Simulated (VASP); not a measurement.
The system is SiS3.

```
CELL_PARAMETERS angstrom
0.00000 3.54547 3.54547
3.54547 0.00000 3.54547
3.54547 3.54547 0.00000
ATOMIC_POSITIONS crystal
Si 0.00000 0.00000 0.00000
S 0.50000 0.50000 0.50000
S 0.25000 0.25000 0.25000
S 0.75000 0.75000 0.75000
```

* Program: VASP 6.6.1
* Task: relaxation of cell and atoms
* Functional: PBE
* Potentials or basis: VASP PAW PBE potentials, release 64 (Si, S)
* Cutoff: 500 eV
* k mesh: 4 × 4 × 4
* Occupations: gaussian, width 0.1 eV
* Spin: no spin polarisation

At the start: pressure -12.3 GPa; volume 22.28 Å³/atom.

**Question.** How do energy, volume and symmetry change on relaxing?

**Answer.** Over 4 steps the energy falls by 316.2 meV/atom and the volume is 15.97 Å³/atom (-28.4 %); space group Fm-3m (No. 225, to 0.05 Å).

The path:
```
step  energy change (eV)  largest force (eV/Å)  pressure (GPa)  volume (Å³)
   1              0.0000                0.0000          -12.32        89.14
   2             -1.1918                0.0000           -4.46        68.81
   3             -1.2640                0.0000           -0.61        64.49
   4             -1.2650                0.0000            0.10        63.87
```

Final structure:
```
Si S
1.0
     0.00000    3.17258    3.17258
     3.17258    0.00000    3.17258
     3.17258    3.17258    0.00000
Si S
1 3
Direct
  0.00000 0.00000 0.00000
  0.50000 0.50000 0.50000
  0.25000 0.25000 0.25000
  0.75000 0.75000 0.75000
```

Caveat: the k points lie up to 0.43 Å⁻¹ apart in the final cell; the volume moved by over 15 % at a fixed basis, so the end points are rough.

Cost: the PBE cell relaxation behind this (4 atoms in its input) needed 41 s of wall time on one MPI rank of Intel Xeon 6975P-C (Granite Rapids). Launch command: `mpirun -np 1 vasp_std > vasp.out`. The host was shared with other jobs.
